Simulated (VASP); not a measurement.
# V (Im-3m) in VASP: notebook

Runs on V. Level: r2SCAN. Tasks: single point.

All numbers are computed with VASP 6.6.1; they aren't measurements. Logs are shortened: lines on timing, memory, paths and dates and some standing lists are left out, and cuts for length are marked.

### Step 1. The cell of the first run

Symmetry: Im-3m, No. 229, cubic system. Conventional cell: a = 2.978 Å, b = 2.978 Å, c = 2.978 Å, α = 90.00°, β = 90.00°, γ = 90.00°. Within 3.4 Å of V (site symmetry m-3m) lie 14 V at 2.58 to 2.98 Å.

### Step 2. Single point, r2SCAN, collinear spin, ferromagnetic start

The input, POSCAR:

```
V
1.0
   -1.4890881935      1.4890881935      1.4890881935
    1.4890881935     -1.4890881935      1.4890881935
    1.4890881935      1.4890881935     -1.4890881935
V
1
Direct
    0.0000000000      0.0000000000      0.0000000000
```

The input, INCAR.step1:

```
PREC     = Accurate       # precision mode
ENCUT    = 520            # plane-wave cutoff, eV
ISMEAR   = 0              # smearing method
SIGMA    = 0.1            # smearing width, eV
LREAL    = F              # projectors in reciprocal space
LASPH    = T              # aspherical terms in the spheres
NELM     = 150            # most SCF steps
ISPIN    = 2              # spin polarisation
MAGMOM   = 0.58           # initial moments
LMAXMIX  = 4              # l up to which the mixer works
NBANDS   = 16             # bands
GGA      = PE             # functional
ALGO     = Normal         # electronic algorithm
EDIFF    = 1E-4           # SCF threshold, eV
LWAVE    = T              # write WAVECAR
LCHARG   = F              # write CHGCAR
```

The input, INCAR.step2:

```
PREC     = Accurate       # precision mode
ENCUT    = 520            # plane-wave cutoff, eV
EDIFF    = 1E-6           # SCF threshold, eV
ISMEAR   = 0              # smearing method
SIGMA    = 0.1            # smearing width, eV
LREAL    = F              # projectors in reciprocal space
LASPH    = T              # aspherical terms in the spheres
NELM     = 150            # most SCF steps
ALGO     = Normal         # electronic algorithm
ISIF     = 2              # what is computed and relaxed
LWAVE    = F              # write WAVECAR
LCHARG   = F              # write CHGCAR
ISPIN    = 2              # spin polarisation
MAGMOM   = 0.58           # initial moments
LORBIT   = 11             # projections on sites
LMAXMIX  = 4              # l up to which the mixer works
METAGGA  = R2SCAN         # meta-GGA
LMIXTAU  = T            
NBANDS   = 16             # bands
ISTART   = 1
```

The input, KPOINTS:

```
regular mesh
0
Gamma
  8 8 8
```

Potentials or basis: VASP PAW PBE potentials, release 64 (V_sv).

Command:

```sh
> cat potpaw_PBE.64/V_sv/POTCAR > POTCAR
> cp INCAR.step1 INCAR
> mpirun -np 1 vasp_std > vasp.out
> cp INCAR.step2 INCAR
> mpirun -np 1 vasp_std > vasp.out
```

OUTCAR:

```text
PREC = Accurate
   ENCUT = 520
   EDIFF = 1E-6
   ISMEAR = 0
   LREAL = F
   LASPH = T
   NELM = 150
   ISIF = 2
   ISPIN = 2
   LORBIT = 11
   METAGGA = R2SCAN
   ISTART = 1

 ion  position               nearest neighbor table
   1  0.000  0.000  0.000-

  LATTYP: Found a body centered cubic cell.
 ALAT       =     2.9781763870

  Lattice vectors:

 A1 = (  -1.4890881935,   1.4890881935,   1.4890881935)
 A2 = (   1.4890881935,  -1.4890881935,   1.4890881935)
 A3 = (   1.4890881935,   1.4890881935,  -1.4890881935)

Analysis of symmetry for initial positions (statically):
=====================================================================
 Subroutine PRICEL returns:
 Original cell was already a primitive cell.

 Routine SETGRP: Setting up the symmetry group for a
 body centered cubic supercell.

 Subroutine GETGRP returns: Found 48 space group operations
 (whereof 48 operations were pure point group operations)
 out of a pool of 48 trial point group operations.

The static configuration has the point symmetry O_h .

Analysis of symmetry for dynamics (positions and initial velocities):
=====================================================================
 Subroutine PRICEL returns:
 Original cell was already a primitive cell.

 Routine SETGRP: Setting up the symmetry group for a
 body centered cubic supercell.

 Subroutine GETGRP returns: Found 48 space group operations
 (whereof 48 operations were pure point group operations)
 out of a pool of 48 trial point group operations.

The dynamic configuration has the point symmetry O_h .

Analysis of structural, dynamic, and magnetic symmetry:
=====================================================================
 Subroutine PRICEL returns:
 Original cell was already a primitive cell.

 Routine SETGRP: Setting up the symmetry group for a
 body centered cubic supercell.

 Subroutine GETGRP returns: Found 48 space group operations
 (whereof 48 operations were pure point group operations)
 out of a pool of 48 trial point group operations.

The overall configuration has the point symmetry O_h .

 Subroutine INISYM returns: Found 48 space group operations
 (whereof 48 operations are pure point group operations),
 and found     1 'primitive' translations

----------------------------------------------------------------------------------------

                                     Primitive cell

  volume of cell :      13.2075

  direct lattice vectors                    reciprocal lattice vectors
    -1.489088193  1.489088193  1.489088193     0.000000000  0.335775948  0.335775948
     1.489088193 -1.489088193  1.489088193     0.335775948  0.000000000  0.335775948
     1.489088193  1.489088193 -1.489088193     0.335775948  0.335775948  0.000000000

  length of vectors
     2.579176408  2.579176408  2.579176408     0.474858900  0.474858900  0.474858900

  position of ions in fractional coordinates (direct lattice)
     0.000000000  0.000000000  0.000000000

  ion indices of the primitive-cell ions
   primitive index   ion index
                 1           1

----------------------------------------------------------------------------------------

 KPOINTS: regular mesh

Automatic generation of k-mesh.
 Grid dimensions read from file:
 generate k-points for:    8    8    8

 Generating k-lattice:

  Cartesian coordinates                     Fractional coordinates (reciprocal lattice)
     0.000000000  0.041971994  0.041971994     0.125000000  0.000000000  0.000000000
     0.041971994  0.000000000  0.041971994     0.000000000  0.125000000  0.000000000
     0.041971994  0.041971994  0.000000000     0.000000000  0.000000000  0.125000000

  Length of vectors
     0.059357362  0.059357362  0.059357362

  Shift w.r.t. Gamma in fractional coordinates (k-lattice)
     0.000000000  0.000000000  0.000000000

 Subroutine IBZKPT returns following result:
 ===========================================

 Found     29 irreducible k-points:

 Following reciprocal coordinates:
            Coordinates               Weight
  0.000000  0.000000  0.000000      1.000000
  0.125000  0.000000  0.000000     12.000000
  0.250000  0.000000  0.000000     12.000000
  0.375000  0.000000  0.000000     12.000000
  0.500000  0.000000  0.000000      6.000000
  0.125000  0.125000  0.000000     24.000000
[... 16 lines left out ...]
 -0.250000  0.250000  0.250000      6.000000
 -0.375000  0.375000  0.250000     24.000000
 [... further k-points ...]
   k-points           NKPTS =     29   k-points in BZ     NKDIM =     29   number of bands    NBANDS=     16
   number of dos      NEDOS =    301   number of ions     NIONS =      1
   total plane-waves  NPLWV =   8000
   dimension x,y,z NGX =    20 NGY =   20 NGZ =   20
   dimension x,y,z NGXF=    40 NGYF=   40 NGZF=   40
   ions per type =               1
   NGX,Y,Z   is equivalent  to a cutoff of  12.89, 12.89, 12.89 a.u.
   NGXF,Y,Z  is equivalent  to a cutoff of  25.78, 25.78, 25.78 a.u.
 SYSTEM =  unknown system
   PREC   = accura    normal or accurate (medium, high low for compatibility)
   ISTART =      1    job   : 0-new  1-cont  2-samecut
   ICHARG =      0    charge: 1-file 2-atom 10-const
   ISPIN  =      2    spin polarized calculation?
   LNONCOLLINEAR =      F non collinear calculations
   LSORBIT =      F    spin-orbit coupling
   LASPH  =      T    aspherical Exc in radial PAW
   ENCUT  =  520.0 eV  38.22 Ry    6.18 a.u.   4.80  4.80  4.80*2*pi/ulx,y,z
   NELM   =    150;   NELMIN=  2; NELMDL=  0     # of ELM steps
   EDIFF  = 0.1E-05   stopping-criterion for ELM
   LREAL  =      F    real-space projection
   EDIFFG = 0.1E-04   stopping-criterion for IOM
   NSW    =      0    number of steps for IOM
   IBRION =     -1    ionic relax: 0-MD 1-quasi-New 2-CG
   NFREE  =      0    steps in history (QN), initial steepest desc. (CG)
   ISIF   =      2    stress and relaxation
   ISYM   =      2    0-nonsym 1-usesym 2-fastsym
   POTIM  = 0.5000    time-step for ionic-motion
   TEBEG  =    0.0;   TEEND  =   0.0 temperature during run
   PSTRESS=    0.0 pullay stress
   NELECT =      13.0000    total number of electrons
   NUPDOWN=      -1.0000    fix difference up-down
   EMIN   =  10.00;   EMAX   =-10.00  energy-range for DOS
   EFERMI =   0.00;   METHOD = LEGACY
   ISMEAR =     0;   SIGMA  =   0.10  broadening in eV -4-tet -1-fermi 0-gaus
   EFERMI_NEDOS =   21; number of points for ismear=-14 and -15
   IALGO  =     38    algorithm
   IMIX   =      4    mixing-type and parameters
     AMIX     =   0.40;   BMIX     =  1.00
     AMIX_MAG =   1.60;   BMIX_MAG =  1.00
  volume/ion in A,a.u.               =      13.21        89.13
  Fermi-wavevector in a.u.,A,eV,Ry     =   1.628479  3.077379 36.081892  2.651944
  Thomas-Fermi vector in A             =   2.721103
   LORBIT       =     11    0 simple, 1 ext, 2 COOP (PROOUT), +10 PAW based schemes
   METAGGA = R2SCAN    functional components
   LHFCALC =     F    Hartree Fock is set to
   AEXX    =    0.0000 exact exchange contribution
   IVDW    =     0    specifies the selected vdW correction
   LEPSILON=     F    determine dielectric tensor
   LRPA    =     F    only Hartree local field effects (RPA)
 spin polarized calculation
 Gauss-broadening in eV      SIGMA  =   0.10
  energy-cutoff  :      520.00
  volume of cell :       13.21
 maximum number of plane-waves:       370
   NGX =  9   NGY =  9   NGZ =  9

 number of electron      12.9999993 magnetization       0.0000834

 Free energy of the ion-electron system (eV)
  ---------------------------------------------------
  ext. energy  EPLUGINS =         0.00000000
  ---------------------------------------------------
  free energy    TOTEN  =       -14.14056106 eV

  energy without entropy =      -14.12972846  energy(sigma->0) =      -14.13514476

 E-fermi :   9.9400     XC(G=0): -14.1790

 val. band max:        9.9237868980   @ k =   0.2500   0.0000   0.0000
 cond. band min:       9.9454622727   @ k =   0.3750   0.1250   0.1250
 fundamental gap:      0.0216753747
 Fermi energy:         9.9400182652

 spin component 1

 k-point     1 :       0.0000    0.0000    0.0000
  band No.  band energies     occupation
      1     -56.3336      1.00000
      2     -28.4532      1.00000
      3     -28.4532      1.00000
      4     -28.4532      1.00000
      5       2.8108      1.00000
      6      10.4293      0.00000
[... 8 lines left out ...]
     15      38.9567      0.00000
     16      43.5647      0.00000

 k-point     2 :       0.1250    0.0000    0.0000
  band No.  band energies     occupation
      1     -56.3011      1.00000
      2     -28.6059      1.00000
      3     -28.4990      1.00000
      4     -28.4544      1.00000
      5       3.4676      1.00000
      6      10.1506      0.00145
[... 8 lines left out ...]
     15      39.6417      0.00000
     16      39.8599      0.00000
[... 387 lines left out ...]
      5       6.7453      1.00000
      6       9.3830      1.00000
[... 8 lines left out ...]
     15      42.2765      0.00000
     16      42.2765      0.00000

 k-point    24 :      -0.3750    0.3750    0.2500
  band No.  band energies     occupation
      1     -56.0615      1.00000
      2     -29.1888      1.00000
      3     -28.8984      1.00000
      4     -28.8112      1.00000
      5       7.5150      1.00000
      6       8.3662      1.00000
[... 8 lines left out ...]
     15      41.3313      0.00000
     16      41.5176      0.00000

 [... further k-points ...]

 spin component 2

 k-point     1 :       0.0000    0.0000    0.0000
  band No.  band energies     occupation
      1     -56.3335      1.00000
      2     -28.4531      1.00000
      3     -28.4531      1.00000
      4     -28.4531      1.00000
      5       2.8109      1.00000
      6      10.4295      0.00000
[... 8 lines left out ...]
     15      38.9567      0.00000
     16      43.5651      0.00000

 k-point     2 :       0.1250    0.0000    0.0000
  band No.  band energies     occupation
      1     -56.3011      1.00000
      2     -28.6058      1.00000
      3     -28.4990      1.00000
      4     -28.4543      1.00000
      5       3.4677      1.00000
      6      10.1507      0.00144
[... 8 lines left out ...]
     15      39.6418      0.00000
     16      39.8600      0.00000
[... 387 lines left out ...]
      5       6.7453      1.00000
      6       9.3831      1.00000
[... 8 lines left out ...]
     15      42.2766      0.00000
     16      42.2766      0.00000

 k-point    24 :      -0.3750    0.3750    0.2500
  band No.  band energies     occupation
      1     -56.0614      1.00000
      2     -29.1887      1.00000
      3     -28.8983      1.00000
      4     -28.8111      1.00000
      5       7.5150      1.00000
      6       8.3662      1.00000
[... 8 lines left out ...]
     15      41.3314      0.00000
     16      41.5177      0.00000

 [... further k-points ...]
[... 5 lines left out ...]
  --------------------------------------------------------------------------------------
  -------------------------------------------------------------------------------------
  Total        0.0194004      0.0194004      0.0194004      0.0000000     -0.0000000     -0.0000000
  in kB        2.3534206      2.3534206      2.3534206      0.0000000     -0.0000000     -0.0000000
  external PRESSURE =       2.3534206 kB  Pullay stress =       0.0000000 kB

 VOLUME and BASIS-vectors are now :
 -----------------------------------------------------------------------------
  energy-cutoff  :      520.00
  volume of cell :       13.21
      direct lattice vectors                 reciprocal lattice vectors
    -1.489088193  1.489088193  1.489088193     0.000000000  0.335775948  0.335775948
     1.489088193 -1.489088193  1.489088193     0.335775948  0.000000000  0.335775948
     1.489088193  1.489088193 -1.489088193     0.335775948  0.335775948  0.000000000

 POSITION                                       TOTAL-FORCE (eV/Angst)
 -----------------------------------------------------------------------------------
      0.00000      0.00000      0.00000         0.000000      0.000000      0.000000
 -----------------------------------------------------------------------------------
    total drift:                                0.000000     -0.000000      0.000000

  FREE ENERGIE OF THE ION-ELECTRON SYSTEM (eV)
  ---------------------------------------------------
  free  energy   TOTEN  =       -14.1405610624 eV

  energy  without entropy=      -14.1297284550  energy(sigma->0) =      -14.13514476

 total charge

# of ion       s       p       d       tot
------------------------------------------
    1        2.344   6.233   3.088  11.665

 magnetization (x)

# of ion       s       p       d       tot
------------------------------------------
    1        0.000   0.000   0.000   0.000
```

Wall time 49 s (1 thread of Intel Xeon Platinum 8559C (Emerald Rapids), shared host); peak memory 0.13 GiB.

What came out:

```yaml
Free_energy: -14.1406 eV
Pressure: 0.2 GPa
Net_moment: 0.00 μB per cell
Valence_electrons_inside_the_program's_atomic_spheres: V 11.66
```

Caveat: the k points lie up to 0.37 Å⁻¹ apart; the PAW data sets were made with another functional, which shifts forces and pressure a little.

### Step 3. Single point, r2SCAN, collinear spin, ferromagnetic start

This run uses another cell than the first one, of 15.62 Å³/atom, 1.183 times its volume.

The input, POSCAR:

```
V
1.0
   -1.5748944904      1.5748944904      1.5748944904
    1.5748944904     -1.5748944904      1.5748944904
    1.5748944904      1.5748944904     -1.5748944904
V
1
Direct
    0.0000000000      0.0000000000      0.0000000000
```

The input, INCAR.step1:

```
SYSTEM = V
PREC = Accurate ; ENCUT = 520
ISMEAR = 0 ; SIGMA = 0.1
LREAL = .FALSE. ; LASPH = .TRUE.
NELM = 150 ; ISPIN = 2
MAGMOM = 2 ; LMAXMIX = 4
NBANDS = 16 ; GGA = PE
ALGO = Normal ; EDIFF = 1E-4
LWAVE = .TRUE. ; LCHARG = .FALSE.
```

The input, INCAR.step2:

```
SYSTEM = V
PREC = Accurate ; ENCUT = 520
EDIFF = 1E-6 ; ISMEAR = 0
SIGMA = 0.1 ; LREAL = .FALSE.
LASPH = .TRUE. ; NELM = 150
ALGO = Normal ; ISIF = 2
LWAVE = .FALSE. ; LCHARG = .FALSE.
ISPIN = 2 ; MAGMOM = 2
LORBIT = 11 ; LMAXMIX = 4
METAGGA = R2SCAN ; LMIXTAU = .TRUE.
NBANDS = 16 ; ISTART = 1
```

The input, KPOINTS:

```
Automatic mesh
0
G
  8 8 8
  0 0 0
```

Potentials or basis: VASP PAW PBE potentials, release 64 (V_sv).

Command:

```sh
> cat potpaw_PBE.64/V_sv/POTCAR > POTCAR
> cp INCAR.step1 INCAR
> mpirun -np 1 vasp_std > vasp.out
> cp INCAR.step2 INCAR
> mpirun -np 1 vasp_std > vasp.out
```

Wall time 61 s (1 thread of Intel Xeon Platinum 8559C (Emerald Rapids), shared host); peak memory 0.13 GiB.

Results (log left out):

```
Free energy                                           : -13.9604 eV
Pressure                                              : -21.0 GPa
Net moment                                            : 0.65 μB per cell
Site moments                                          : V +0.53 μB
Valence electrons inside the program's atomic spheres : V 11.39
```

Levels at points of the mesh, in eV from the Fermi level:
Spin up:
```csv
k point,band 5,band 6,band 7,band 8,band 9,band 10
"(0.00, 0.00, 0.00)",-7.00,-0.13,-0.13,-0.13,2.08,2.08
"(0.50, 0.00, 0.00)",-3.23,-1.43,0.77,1.90,2.34,2.97
"(0.50, 0.50, 0.50)",-2.63,-2.63,2.65,2.65,2.65,8.85
```
Spin down:
| k point | band 2 | band 3 | band 4 | band 5 | band 6 | band 7 | band 8 | band 9 | band 10 | band 11 |
| --- | --- | --- | --- | --- | --- | --- | --- | --- | --- | --- |
| (0.00, 0.00, 0.00) | -38.66 | -38.66 | -38.66 | -6.56 | 0.82 | 0.82 | 0.82 | 2.25 | 2.25 | 20.19 |
| (0.50, 0.00, 0.00) | -39.24 | -38.85 | -38.67 | -2.66 | -0.53 | 1.15 | 2.33 | 2.56 | 3.88 | 9.06 |
| (0.50, 0.50, 0.50) | -39.06 | -39.06 | -39.06 | -2.47 | -2.47 | 3.56 | 3.56 | 3.56 | 9.57 | 9.57 |

Caveat: the PAW data sets were made with another functional, which shifts forces and pressure a little.
